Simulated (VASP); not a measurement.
# K3TaO3 (Cmcm) in VASP: single point with PBE

Aim: the single point of K3TaO3 with PBE.

All numbers are computed with VASP 6.6.1; they aren't measurements. Logs are shortened: lines on timing, memory, paths and dates and some standing lists are left out, and cuts for length are marked.

### Step 1. The cell of the first run

It takes space group Cmcm (No. 63, orthorhombic). Conventional cell: a = 9.381 Å, b = 11.574 Å, c = 5.933 Å, α = 90.00°, β = 90.00°, γ = 90.00°. Within 4.1 Å of K (site symmetry m2m) lie 5 O at 2.80 to 3.06 Å and 10 K at 3.71 to 4.06 Å and 2 Ta at 3.72 Å. K (site symmetry m) has 5 O at 2.71 to 3.29 Å and 4 Ta at 3.54 to 4.06 Å and 7 K at 3.71 to 4.06 Å within 4.1 Å. Ta (site symmetry m2m) has 3 O at 1.86 to 1.88 Å within 2.5 Å. Within 2.5 Å of O (site symmetry m) lie 1 Ta at 1.86 Å. O (site symmetry m2m) has 1 Ta at 1.88 Å within 2.5 Å.

### Step 2. Single point, PBE

INCAR reads:

```
  ALGO = Normal
  EDIFF = 1E-6
  ENCUT = 700
  GGA = PE
  GGA_COMPAT = F
  ISIF = 2
  ISMEAR = 0
  LASPH = T
  LCHARG = F
  LREAL = F
  LWAVE = F
  NBANDS = 71
  NELM = 120
  PREC = Accurate
  SIGMA = 0.1
```

KPOINTS reads:

```
k-points
0
Gamma
  2 2 2
```

POSCAR reads:

```
K3TaO3
1.0
    0.0000000000      0.0000000000      5.9328266463
    4.6902981222     -5.7870401580      0.0000000000
    4.6902981222      5.7870401580      0.0000000000
K Ta O
6 2 6
Direct
    0.7500000000      0.3944316564      0.6055683436
    0.7500000000      0.9027305217      0.6869033257
    0.7500000000      0.3130966743      0.0972694783
    0.2500000000      0.6055683436      0.3944316564
    0.2500000000      0.6869033257      0.9027305217
    0.2500000000      0.0972694783      0.3130966743
    0.7500000000      0.7988645945      0.2011354055
    0.2500000000      0.2011354055      0.7988645945
    0.7500000000      0.0502319215      0.2998700489
    0.7500000000      0.7001299511      0.9497680785
    0.7500000000      0.6367226174      0.3632773826
    0.2500000000      0.2998700489      0.0502319215
    0.2500000000      0.9497680785      0.7001299511
    0.2500000000      0.3632773826      0.6367226174
```

Potentials or basis: VASP PAW PBE potentials, release 64 (K_sv, Ta_sv_GW, O).

Run with:

```
> cat potpaw_PBE.64/K_sv/POTCAR potpaw_PBE.64/Ta_sv_GW/POTCAR potpaw_PBE.64/O/POTCAR > POTCAR
> mpirun -np 1 vasp_std > vasp.out
```

OUTCAR:

```text
EDIFF = 1E-6
   ENCUT = 700
   GGA = PE
   ISIF = 2
   ISMEAR = 0
   LASPH = T
   LREAL = F
   NELM = 120
   PREC = Accurate

 ion  position               nearest neighbor table
   1  0.750  0.394  0.606-  11 2.80   2 3.71   3 3.71
   2  0.750  0.903  0.687-  10 2.71  11 2.79   7 3.54   1 3.71
   3  0.750  0.313  0.097-   9 2.71  11 2.79   7 3.54   1 3.71
   4  0.250  0.606  0.394-  14 2.80   5 3.71   6 3.71
   5  0.250  0.687  0.903-  13 2.71  14 2.79   8 3.54   4 3.71
   6  0.250  0.097  0.313-  12 2.71  14 2.79   8 3.54   4 3.71
   7  0.750  0.799  0.201-   9 1.86  10 1.86  11 1.88   3 3.54   2 3.54
   8  0.250  0.201  0.799-  12 1.86  13 1.86  14 1.88   6 3.54   5 3.54
   9  0.750  0.050  0.300-   7 1.86   3 2.71
  10  0.750  0.700  0.950-   7 1.86   2 2.71
  11  0.750  0.637  0.363-   7 1.88   3 2.79   2 2.79   1 2.80
  12  0.250  0.300  0.050-   8 1.86   6 2.71
  13  0.250  0.950  0.700-   8 1.86   5 2.71
  14  0.250  0.363  0.637-   8 1.88   6 2.79   5 2.79   4 2.80

  LATTYP: Found a base centered orthorhombic cell.
 ALAT       =     9.3805962444
 B/A-ratio  =     1.2338320523
 C/A-ratio  =     0.6324573078

  Lattice vectors:

 A1 = (   4.6902981222,  -5.7870401580,   0.0000000000)
 A2 = (   4.6902981222,   5.7870401580,   0.0000000000)
 A3 = (   0.0000000000,   0.0000000000,   5.9328266463)

Analysis of symmetry for initial positions (statically):
=====================================================================
 Subroutine PRICEL returns:
 Original cell was already a primitive cell.

 Routine SETGRP: Setting up the symmetry group for a
 base centered orthorhombic supercell.

 Subroutine GETGRP returns: Found  8 space group operations
 (whereof  4 operations were pure point group operations)
 out of a pool of  8 trial point group operations.

The static configuration has the point symmetry C_2h.
 The point group associated with its full space group is D_2h.

Analysis of symmetry for dynamics (positions and initial velocities):
=====================================================================
 Subroutine PRICEL returns:
 Original cell was already a primitive cell.

 Routine SETGRP: Setting up the symmetry group for a
 base centered orthorhombic supercell.

 Subroutine GETGRP returns: Found  8 space group operations
 (whereof  4 operations were pure point group operations)
 out of a pool of  8 trial point group operations.

The dynamic configuration has the point symmetry C_2h.
 The point group associated with its full space group is D_2h.

 Subroutine INISYM returns: Found  8 space group operations
 (whereof  4 operations are pure point group operations),
 and found     1 'primitive' translations

----------------------------------------------------------------------------------------

                                     Primitive cell

  volume of cell :     322.0688

  direct lattice vectors                    reciprocal lattice vectors
     0.000000000  0.000000000  5.932826646     0.000000000  0.000000000  0.168553720
     4.690298122 -5.787040158  0.000000000     0.106603032 -0.086399953  0.000000000
     4.690298122  5.787040158  0.000000000     0.106603032  0.086399953  0.000000000

  length of vectors
     5.932826646  7.449075799  7.449075799     0.168553720  0.137219380  0.137219380

  position of ions in fractional coordinates (direct lattice)
     0.750000000  0.394431656  0.605568344
     0.750000000  0.902730522  0.686903326
     0.750000000  0.313096674  0.097269478
     0.250000000  0.605568344  0.394431656
     0.250000000  0.686903326  0.902730522
     0.250000000  0.097269478  0.313096674
     0.750000000  0.798864595  0.201135405
     0.250000000  0.201135405  0.798864595
     0.750000000  0.050231921  0.299870049
     0.750000000  0.700129951  0.949768078
     0.750000000  0.636722617  0.363277383
     0.250000000  0.299870049  0.050231921
     0.250000000  0.949768078  0.700129951
     0.250000000  0.363277383  0.636722617

  ion indices of the primitive-cell ions
   primitive index   ion index
                 1           1
                 2           2
                 3           3
                 4           4
                 5           5
                 6           6
                 7           7
                 8           8
                 9           9
                10          10
                11          11
                12          12
                13          13
                14          14

----------------------------------------------------------------------------------------

 KPOINTS: k-points

Automatic generation of k-mesh.
 Grid dimensions read from file:
 generate k-points for:    2    2    2

 Generating k-lattice:

  Cartesian coordinates                     Fractional coordinates (reciprocal lattice)
     0.000000000  0.000000000  0.084276860     0.500000000  0.000000000  0.000000000
     0.053301516 -0.043199977  0.000000000     0.000000000  0.500000000  0.000000000
     0.053301516  0.043199977  0.000000000     0.000000000  0.000000000  0.500000000

  Length of vectors
     0.084276860  0.068609690  0.068609690

  Shift w.r.t. Gamma in fractional coordinates (k-lattice)
     0.000000000  0.000000000  0.000000000

 Subroutine IBZKPT returns following result:
 ===========================================

 Found      6 irreducible k-points:

 Following reciprocal coordinates:
            Coordinates               Weight
  0.000000  0.000000  0.000000      1.000000
  0.500000  0.000000  0.000000      1.000000
  0.000000  0.500000  0.000000      2.000000
  0.500000  0.500000  0.000000      2.000000
  0.000000  0.500000  0.500000      1.000000
  0.500000  0.500000  0.500000      1.000000
   k-points           NKPTS =      6   k-points in BZ     NKDIM =      6   number of bands    NBANDS=     71
   number of dos      NEDOS =    301   number of ions     NIONS =     14
   total plane-waves  NPLWV = 221184
   dimension x,y,z NGX =    54 NGY =   64 NGZ =   64
   dimension x,y,z NGXF=   108 NGYF=  128 NGZF=  128
   ions per type =               6   2   6
   NGX,Y,Z   is equivalent  to a cutoff of  15.13, 14.28, 14.28 a.u.
   NGXF,Y,Z  is equivalent  to a cutoff of  30.26, 28.57, 28.57 a.u.
 SYSTEM =  unknown system
   PREC   = accura    normal or accurate (medium, high low for compatibility)
   ISTART =      0    job   : 0-new  1-cont  2-samecut
   ICHARG =      2    charge: 1-file 2-atom 10-const
   ISPIN  =      1    spin polarized calculation?
   LNONCOLLINEAR =      F non collinear calculations
   LSORBIT =      F    spin-orbit coupling
   LASPH  =      T    aspherical Exc in radial PAW
   ENCUT  =  700.0 eV  51.45 Ry    7.17 a.u.  12.80 16.07 16.07*2*pi/ulx,y,z
   NELM   =    120;   NELMIN=  2; NELMDL= -5     # of ELM steps
   EDIFF  = 0.1E-05   stopping-criterion for ELM
   LREAL  =      F    real-space projection
   EDIFFG = 0.1E-04   stopping-criterion for IOM
   NSW    =      0    number of steps for IOM
   IBRION =     -1    ionic relax: 0-MD 1-quasi-New 2-CG
   NFREE  =      0    steps in history (QN), initial steepest desc. (CG)
   ISIF   =      2    stress and relaxation
   ISYM   =      2    0-nonsym 1-usesym 2-fastsym
   POTIM  = 0.5000    time-step for ionic-motion
   TEBEG  =    0.0;   TEEND  =   0.0 temperature during run
   PSTRESS=    0.0 pullay stress
   NELECT =     116.0000    total number of electrons
   NUPDOWN=      -1.0000    fix difference up-down
   EMIN   =  10.00;   EMAX   =-10.00  energy-range for DOS
   EFERMI =   0.00;   METHOD = LEGACY
   ISMEAR =     0;   SIGMA  =   0.10  broadening in eV -4-tet -1-fermi 0-gaus
   EFERMI_NEDOS =   21; number of points for ismear=-14 and -15
   IALGO  =     38    algorithm
   IMIX   =      4    mixing-type and parameters
     AMIX     =   0.40;   BMIX     =  1.00
     AMIX_MAG =   1.60;   BMIX_MAG =  1.00
  volume/ion in A,a.u.               =      23.00       155.24
  Fermi-wavevector in a.u.,A,eV,Ry     =   1.164782  2.201119 18.459255  1.356717
  Thomas-Fermi vector in A             =   2.301316
   LORBIT       =      0    0 simple, 1 ext, 2 COOP (PROOUT), +10 PAW based schemes
   GGA     = PE    functional components
   LHFCALC =     F    Hartree Fock is set to
   AEXX    =    0.0000 exact exchange contribution
   IVDW    =     0    specifies the selected vdW correction
   LEPSILON=     F    determine dielectric tensor
   LRPA    =     F    only Hartree local field effects (RPA)
 non-spin polarized calculation
 Gauss-broadening in eV      SIGMA  =   0.10
  energy-cutoff  :      700.00
  volume of cell :      322.07
 maximum number of plane-waves:     13600
 NGX is ok and might be reduce to    54

 number of electron     116.0000013 magnetization

 Free energy of the ion-electron system (eV)
  ---------------------------------------------------
  ext. energy  EPLUGINS =         0.00000000
  ---------------------------------------------------
  free energy    TOTEN  =       -90.48797216 eV

  energy without entropy =      -90.48797216  energy(sigma->0) =      -90.48797216

 E-fermi :   2.5094     XC(G=0):  -8.3126

 val. band max:        1.8432743745   @ k =   0.5000   0.5000   0.5000
 cond. band min:       3.6636192210   @ k =   0.5000   0.0000   0.0000
 fundamental gap:      1.8203448465
 Fermi energy:         2.5093658107

 k-point     1 :       0.0000    0.0000    0.0000
  band No.  band energies     occupation
      1     -66.0192      2.00000
      2     -66.0191      2.00000
      3     -32.8244      2.00000
      4     -32.8244      2.00000
      5     -32.8020      2.00000
      6     -32.8017      2.00000
[... 62 lines left out ...]
     69       6.3410      0.00000
     70       6.4853      0.00000

 k-point     2 :       0.5000    0.0000    0.0000
  band No.  band energies     occupation
      1     -66.0191      2.00000
      2     -66.0191      2.00000
      3     -32.8243      2.00000
      4     -32.8243      2.00000
      5     -32.8018      2.00000
      6     -32.8018      2.00000
[... 62 lines left out ...]
     69       6.2881      0.00000
     70       6.2884      0.00000

 k-point     3 :       0.0000    0.5000    0.0000
  band No.  band energies     occupation
      1     -66.0192      2.00000
      2     -66.0191      2.00000
      3     -32.8245      2.00000
      4     -32.8243      2.00000
      5     -32.8019      2.00000
      6     -32.8019      2.00000
[... 62 lines left out ...]
     69       5.9300      0.00000
     70       6.6837      0.00000

 k-point     4 :       0.5000    0.5000    0.0000
  band No.  band energies     occupation
      1     -66.0191      2.00000
      2     -66.0191      2.00000
      3     -32.8244      2.00000
      4     -32.8244      2.00000
      5     -32.8019      2.00000
      6     -32.8019      2.00000
[... 62 lines left out ...]
     69       6.3547      0.00000
     70       6.3745      0.00000

 k-point     5 :       0.0000    0.5000    0.5000
  band No.  band energies     occupation
      1     -66.0192      2.00000
      2     -66.0191      2.00000
      3     -32.8246      2.00000
      4     -32.8243      2.00000
      5     -32.8022      2.00000
      6     -32.8017      2.00000
[... 62 lines left out ...]
     69       6.1074      0.00000
     70       6.2601      0.00000

 k-point     6 :       0.5000    0.5000    0.5000
  band No.  band energies     occupation
      1     -66.0192      2.00000
      2     -66.0192      2.00000
      3     -32.8244      2.00000
      4     -32.8244      2.00000
      5     -32.8019      2.00000
      6     -32.8019      2.00000
[... 62 lines left out ...]
     69       5.9778      0.00000
     70       5.9793      0.00000
 [bands above 70 left out]

------------------------ aborting loop because EDIFF is reached ----------------------------------------

  FORCE on cell =-STRESS in cart. coord.  units (eV):
  Direction    XX          YY          ZZ          XY          YZ          ZX
  --------------------------------------------------------------------------------------
  -------------------------------------------------------------------------------------
  Total        0.2778480      0.2506221      0.4350653      0.0000000      0.0000000      0.0000000
  in kB        1.3821946      1.2467556      2.1642949      0.0000000      0.0000000      0.0000000
  external PRESSURE =       1.5977484 kB  Pullay stress =       0.0000000 kB

 VOLUME and BASIS-vectors are now :
 -----------------------------------------------------------------------------
  energy-cutoff  :      700.00
  volume of cell :      322.07
      direct lattice vectors                 reciprocal lattice vectors
     0.000000000  0.000000000  5.932826646     0.000000000  0.000000000  0.168553720
     4.690298122 -5.787040158  0.000000000     0.106603032 -0.086399953  0.000000000
     4.690298122  5.787040158  0.000000000     0.106603032  0.086399953  0.000000000

 POSITION                                       TOTAL-FORCE (eV/Angst)
 -----------------------------------------------------------------------------------
      4.69030      1.22186      4.44962         0.000000      0.027178      0.000000
      7.45586     -1.24900      4.44962         0.028316     -0.019306      0.000000
      1.92474     -1.24900      4.44962        -0.028316     -0.019306     -0.000000
      4.69030     -1.22186      1.48321         0.000000     -0.027178      0.000000
      7.45586      1.24900      1.48321         0.028316      0.019306      0.000000
      1.92474      1.24900      1.48321        -0.028316      0.019306     -0.000000
      4.69030     -3.45908      4.44962         0.000000      0.004885      0.000000
      4.69030      3.45908      1.48321         0.000000     -0.004885     -0.000000
      1.64208      1.44467      4.44962         0.113444     -0.052696     -0.000000
      7.73851      1.44467      4.44962        -0.113444     -0.052696     -0.000000
      4.69030     -1.58244      4.44962         0.000000      0.108210     -0.000000
      1.64208     -1.44467      1.48321         0.113444      0.052696     -0.000000
      7.73851     -1.44467      1.48321        -0.113444      0.052696     -0.000000
      4.69030      1.58244      1.48321         0.000000     -0.108210      0.000000
 -----------------------------------------------------------------------------------
    total drift:                               -0.000000     -0.000000      0.000000

  FREE ENERGIE OF THE ION-ELECTRON SYSTEM (eV)
  ---------------------------------------------------
  free  energy   TOTEN  =       -90.4879721576 eV

  energy  without entropy=      -90.4879721576  energy(sigma->0) =      -90.48797216
```

It took 4.2 min on 1 thread of Intel Xeon 6975P-C (Granite Rapids), shared host; peak memory 0.58 GiB.

What came out:

```
Free energy            : -90.4880 eV
Pressure               : 0.2 GPa
Largest force          : 0.125 eV/Å
Band gap on the k mesh : 1.82 eV (least direct gap 1.84 eV)
```

Forces in eV/Å, atoms in the order of the input:
```
K    0.000  0.027  0.000
K    0.028 -0.019  0.000
K   -0.028 -0.019  0.000
K    0.000 -0.027  0.000
K    0.028  0.019  0.000
K   -0.028  0.019  0.000
Ta   0.000  0.005  0.000
Ta   0.000 -0.005  0.000
O    0.113 -0.053  0.000
O   -0.113 -0.053  0.000
O    0.000  0.108  0.000
O    0.113  0.053  0.000
O   -0.113  0.053  0.000
O    0.000 -0.108  0.000
```

Stress tensor (GPa, compression positive):
```
0.14 0.00 0.00
0.00 0.12 0.00
0.00 0.00 0.22
```

Caveat: the k points lie up to 0.53 Å⁻¹ apart; spin-orbit coupling is left out, which moves the levels of the heavy elements. A k mesh can miss the band edges.
